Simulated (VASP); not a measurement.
# PbS2 (fluorite type) (Fm-3m) in VASP: further runs

The runs below take PbS2 (fluorite type) through electric field gradients, with PBE.

All numbers are computed with VASP 6.6.1; they aren't measurements. Logs are shortened: lines on timing, memory, paths and dates and some standing lists are left out, and cuts for length are marked.

## (1) The cell of the first run

Symmetry: Fm-3m, No. 225, cubic system. The conventional cell has a = 6.789 Å, b = 6.789 Å, c = 6.789 Å, α = 90.00°, β = 90.00°, γ = 90.00°. Pb (site symmetry m-3m) has 8 S at 2.94 Å within 3.9 Å. Within 3.9 Å of S (site symmetry -43m) lie 4 Pb at 2.94 Å and 6 S at 3.39 Å.

## (2) Electric field gradients, PBE

Contents of INCAR:

```
SYSTEM = PbS2
  ALGO = Normal
  EDIFF = 1E-8
  ENCUT = 400
  GGA = PE
  GGA_COMPAT = .False.
  ISIF = 2
  ISMEAR = -1
  LASPH = .True.
  LCHARG = .False.
  LEFG = .True.
  LREAL = .False.
  LWAVE = .False.
  NBANDS = 20
  NELM = 120
  PREC = Accurate
  SIGMA = 0.03
```

Contents of KPOINTS:

```
k-points
0
Gamma
  9 9 9
  0 0 0
```

Contents of POSCAR:

```
PbS2
1.0
    0.0000000000      3.3944087454      3.3944087454
    3.3944087454      0.0000000000      3.3944087454
    3.3944087454      3.3944087454      0.0000000000
Pb S
1 2
Direct
    0.0000000000      0.0000000000      0.0000000000
    0.2500000000      0.2500000000      0.2500000000
    0.7500000000      0.7500000000      0.7500000000
```

Potentials or basis: VASP PAW PBE potentials, release 64 (Pb_d, S).

Command:

```sh
> cat potpaw_PBE.64/Pb_d/POTCAR potpaw_PBE.64/S/POTCAR > POTCAR
> mpirun -np 1 vasp_std > vasp.out
```

OUTCAR:

```text
SYSTEM = PbS2
   EDIFF = 1E-8
   ENCUT = 400
   GGA = PE
   ISIF = 2
   ISMEAR = -1
   LASPH = .True.
   LREAL = .False.
   NELM = 120
   PREC = Accurate

 ion  position               nearest neighbor table
   1  0.000  0.000  0.000-   3 2.94   3 2.94   3 2.94   2 2.94   3 2.94   2 2.94   2 2.94   2 2.94

   2  0.250  0.250  0.250-   1 2.94   1 2.94   1 2.94   1 2.94
   3  0.750  0.750  0.750-   1 2.94   1 2.94   1 2.94   1 2.94

  LATTYP: Found a face centered cubic cell.
 ALAT       =     6.7888174908

  Lattice vectors:

 A1 = (   0.0000000000,   3.3944087454,   3.3944087454)
 A2 = (   3.3944087454,   0.0000000000,   3.3944087454)
 A3 = (   3.3944087454,   3.3944087454,   0.0000000000)

Analysis of symmetry for initial positions (statically):
=====================================================================
 Subroutine PRICEL returns:
 Original cell was already a primitive cell.

 Routine SETGRP: Setting up the symmetry group for a
 face centered cubic supercell.

 Subroutine GETGRP returns: Found 48 space group operations
 (whereof 48 operations were pure point group operations)
 out of a pool of 48 trial point group operations.

The static configuration has the point symmetry O_h .

Analysis of symmetry for dynamics (positions and initial velocities):
=====================================================================
 Subroutine PRICEL returns:
 Original cell was already a primitive cell.

 Routine SETGRP: Setting up the symmetry group for a
 face centered cubic supercell.

 Subroutine GETGRP returns: Found 48 space group operations
 (whereof 48 operations were pure point group operations)
 out of a pool of 48 trial point group operations.

The dynamic configuration has the point symmetry O_h .

 Subroutine INISYM returns: Found 48 space group operations
 (whereof 48 operations are pure point group operations),
 and found     1 'primitive' translations

----------------------------------------------------------------------------------------

                                     Primitive cell

  volume of cell :      78.2208

  direct lattice vectors                    reciprocal lattice vectors
     0.000000000  3.394408745  3.394408745    -0.147301058  0.147301058  0.147301058
     3.394408745  0.000000000  3.394408745     0.147301058 -0.147301058  0.147301058
     3.394408745  3.394408745  0.000000000     0.147301058  0.147301058 -0.147301058

  length of vectors
     4.800418884  4.800418884  4.800418884     0.255132917  0.255132917  0.255132917

  position of ions in fractional coordinates (direct lattice)
     0.000000000  0.000000000  0.000000000
     0.250000000  0.250000000  0.250000000
     0.750000000  0.750000000  0.750000000

  ion indices of the primitive-cell ions
   primitive index   ion index
                 1           1
                 2           2
                 3           3

----------------------------------------------------------------------------------------

 KPOINTS: k-points

Automatic generation of k-mesh.
 Grid dimensions read from file:
 generate k-points for:    9    9    9

 Generating k-lattice:

  Cartesian coordinates                     Fractional coordinates (reciprocal lattice)
    -0.016366784  0.016366784  0.016366784     0.111111111  0.000000000  0.000000000
     0.016366784 -0.016366784  0.016366784     0.000000000  0.111111111  0.000000000
     0.016366784  0.016366784 -0.016366784     0.000000000  0.000000000  0.111111111

  Length of vectors
     0.028348102  0.028348102  0.028348102

  Shift w.r.t. Gamma in fractional coordinates (k-lattice)
     0.000000000  0.000000000  0.000000000

 Subroutine IBZKPT returns following result:
 ===========================================

 Found     35 irreducible k-points:

 Following reciprocal coordinates:
            Coordinates               Weight
  0.000000  0.000000  0.000000      1.000000
  0.111111  0.000000  0.000000      8.000000
  0.222222  0.000000  0.000000      8.000000
  0.333333  0.000000  0.000000      8.000000
  0.444444  0.000000  0.000000      8.000000
  0.111111  0.111111  0.000000      6.000000
[... 16 lines left out ...]
 -0.333333  0.333333  0.000000     12.000000
  0.444444  0.444444  0.000000      6.000000
 [... further k-points ...]
   k-points           NKPTS =     35   k-points in BZ     NKDIM =     35   number of bands    NBANDS=     20
   number of dos      NEDOS =    301   number of ions     NIONS =      3
   total plane-waves  NPLWV =  32768
   dimension x,y,z NGX =    32 NGY =   32 NGZ =   32
   dimension x,y,z NGXF=    64 NGYF=   64 NGZF=   64
   ions per type =               1   2
   NGX,Y,Z   is equivalent  to a cutoff of  11.08, 11.08, 11.08 a.u.
   NGXF,Y,Z  is equivalent  to a cutoff of  22.16, 22.16, 22.16 a.u.
 SYSTEM =  PbS2
   PREC   = accura    normal or accurate (medium, high low for compatibility)
   ISTART =      0    job   : 0-new  1-cont  2-samecut
   ICHARG =      2    charge: 1-file 2-atom 10-const
   ISPIN  =      1    spin polarized calculation?
   LNONCOLLINEAR =      F non collinear calculations
   LSORBIT =      F    spin-orbit coupling
   LASPH  =      T    aspherical Exc in radial PAW
   ENCUT  =  400.0 eV  29.40 Ry    5.42 a.u.   7.83  7.83  7.83*2*pi/ulx,y,z
   NELM   =    120;   NELMIN=  2; NELMDL= -5     # of ELM steps
   EDIFF  = 0.1E-07   stopping-criterion for ELM
   LREAL  =      F    real-space projection
   EDIFFG = 0.1E-06   stopping-criterion for IOM
   NSW    =      0    number of steps for IOM
   IBRION =     -1    ionic relax: 0-MD 1-quasi-New 2-CG
   NFREE  =      0    steps in history (QN), initial steepest desc. (CG)
   ISIF   =      2    stress and relaxation
   ISYM   =      2    0-nonsym 1-usesym 2-fastsym
   POTIM  = 0.5000    time-step for ionic-motion
   TEBEG  =    0.0;   TEEND  =   0.0 temperature during run
   PSTRESS=    0.0 pullay stress
   NELECT =      26.0000    total number of electrons
   NUPDOWN=      -1.0000    fix difference up-down
   EMIN   =  10.00;   EMAX   =-10.00  energy-range for DOS
   EFERMI =   0.00;   METHOD = LEGACY
   ISMEAR =    -1;   SIGMA  =   0.03  broadening in eV -4-tet -1-fermi 0-gaus
   EFERMI_NEDOS =   21; number of points for ismear=-14 and -15
   IALGO  =     38    algorithm
   IMIX   =      4    mixing-type and parameters
     AMIX     =   0.40;   BMIX     =  1.00
     AMIX_MAG =   1.60;   BMIX_MAG =  1.00
  volume/ion in A,a.u.               =      26.07       175.95
  Fermi-wavevector in a.u.,A,eV,Ry     =   1.134032  2.143009 17.497468  1.286028
  Thomas-Fermi vector in A             =   2.270735
   LORBIT       =      0    0 simple, 1 ext, 2 COOP (PROOUT), +10 PAW based schemes
   GGA     = PE    functional components
   LHFCALC =     F    Hartree Fock is set to
   AEXX    =    0.0000 exact exchange contribution
   IVDW    =     0    specifies the selected vdW correction
   LEPSILON=     F    determine dielectric tensor
   LRPA    =     F    only Hartree local field effects (RPA)
 non-spin polarized calculation
  energy-cutoff  :      400.00
  volume of cell :       78.22
 maximum number of plane-waves:      1430
   NGX = 15   NGY = 15   NGZ = 15

 number of electron      25.9999994 magnetization

 Free energy of the ion-electron system (eV)
  ---------------------------------------------------
  ext. energy  EPLUGINS =         0.00000000
  ---------------------------------------------------
  free energy    TOTEN  =       -10.92158776 eV

  energy without entropy =      -10.90774746  energy(sigma->0) =      -10.91466761

 E-fermi :   3.8097     XC(G=0):  -9.2350

 val. band max:        3.8040553744   @ k =   0.4444   0.3333   0.0000
 cond. band min:       3.8351094205   @ k =   0.4444   0.3333   0.1111
 fundamental gap:      0.0310540461
 Fermi energy:         3.8096599391

 k-point     1 :       0.0000    0.0000    0.0000
  band No.  band energies     occupation
      1     -12.2344      2.00000
      2     -12.2344      2.00000
      3     -12.2344      2.00000
      4     -12.1880      2.00000
      5     -12.1880      2.00000
      6      -9.3184      2.00000
[... 12 lines left out ...]
     19      10.9928      0.00000
     20      11.3699      0.00000

 k-point     2 :       0.1111    0.0000    0.0000
  band No.  band energies     occupation
      1     -12.2397      2.00000
      2     -12.2327      2.00000
      3     -12.2327      2.00000
      4     -12.1880      2.00000
      5     -12.1880      2.00000
      6      -9.2387      2.00000
[... 498 lines left out ...]
 k-point    24 :       0.4444    0.4444    0.0000
  band No.  band energies     occupation
      1     -12.3079      2.00000
      2     -12.2068      2.00000
      3     -12.2068      2.00000
      4     -12.1963      2.00000
      5     -12.1798      2.00000
      6      -8.1452      2.00000
[... 12 lines left out ...]
     19      11.9417      0.00000
     20      13.3085      0.00000

 [... further k-points ...]
[... 5 lines left out ...]
  --------------------------------------------------------------------------------------
  -------------------------------------------------------------------------------------
  Total       -0.0156937     -0.0156937     -0.0156937     -0.0000000     -0.0000000      0.0000000
  in kB       -0.3214511     -0.3214511     -0.3214511     -0.0000000     -0.0000000      0.0000000
  external PRESSURE =      -0.3214511 kB  Pullay stress =       0.0000000 kB

 VOLUME and BASIS-vectors are now :
 -----------------------------------------------------------------------------
  energy-cutoff  :      400.00
  volume of cell :       78.22
      direct lattice vectors                 reciprocal lattice vectors
     0.000000000  3.394408745  3.394408745    -0.147301058  0.147301058  0.147301058
     3.394408745  0.000000000  3.394408745     0.147301058 -0.147301058  0.147301058
     3.394408745  3.394408745  0.000000000     0.147301058  0.147301058 -0.147301058

 POSITION                                       TOTAL-FORCE (eV/Angst)
 -----------------------------------------------------------------------------------
      0.00000      0.00000      0.00000         0.000000      0.000000     -0.000000
      1.69720      1.69720      1.69720         0.000000      0.000000      0.000000
      5.09161      5.09161      5.09161        -0.000000     -0.000000     -0.000000
 -----------------------------------------------------------------------------------
    total drift:                                0.000000     -0.000000      0.000000

  FREE ENERGIE OF THE ION-ELECTRON SYSTEM (eV)
  ---------------------------------------------------
  free  energy   TOTEN  =       -10.9215877647 eV

  energy  without entropy=      -10.9077474619  energy(sigma->0) =      -10.91466761

 Electric field gradients (V/A^2)
---------------------------------------------------------------------
 ion       V_xx      V_yy      V_zz      V_xy      V_xz      V_yz
---------------------------------------------------------------------
   1       0.000    -0.000    -0.000    -0.001    -0.001    -0.001
   2      -0.000     0.000     0.000    -0.000    -0.000    -0.000
   3      -0.000    -0.000     0.000    -0.000    -0.000    -0.000
---------------------------------------------------------------------

 Electric field gradients after diagonalization (V/A^2)
 (convention: |V_zz| > |V_xx| > |V_yy|)
----------------------------------------------------------------------
 ion       V_xx      V_yy      V_zz     asymmetry (V_yy - V_xx)/ V_zz
----------------------------------------------------------------------
   1       0.001     0.001    -0.002       0.000
   2       0.000     0.000    -0.001       0.000
   3       0.000     0.000    -0.001       0.000
----------------------------------------------------------------------

           NMR quadrupolar parameters

 Cq : quadrupolar parameter    Cq=e*Q*V_zz/h
 eta: asymmetry parameters     (V_yy - V_xx)/ V_zz
 Q  : nuclear electric quadrupole moment in mb (millibarn)
----------------------------------------------------------------------
 ion       Cq(MHz)       eta       Q (mb)
----------------------------------------------------------------------
   1      -0.000       0.000       1.000
   2      -0.000       0.000       1.000
   3      -0.000       0.000       1.000
----------------------------------------------------------------------
```

It took 44 s on 1 thread of Intel Xeon 8259CL, shared host; peak memory 0.19 GiB.

What came out:

| Item | Value |
| --- | --- |
| Free energy | -10.9216 eV |
| Pressure | 0.0 GPa |
| Largest electric field gradient by atom | zero within the noise of the run |

Caveat: this odd mesh misses L, so gap, dielectric constants and Born charges aren't listed; spin-orbit coupling is left out, which moves the levels of the heavy elements.

[end of part 1 of 2]
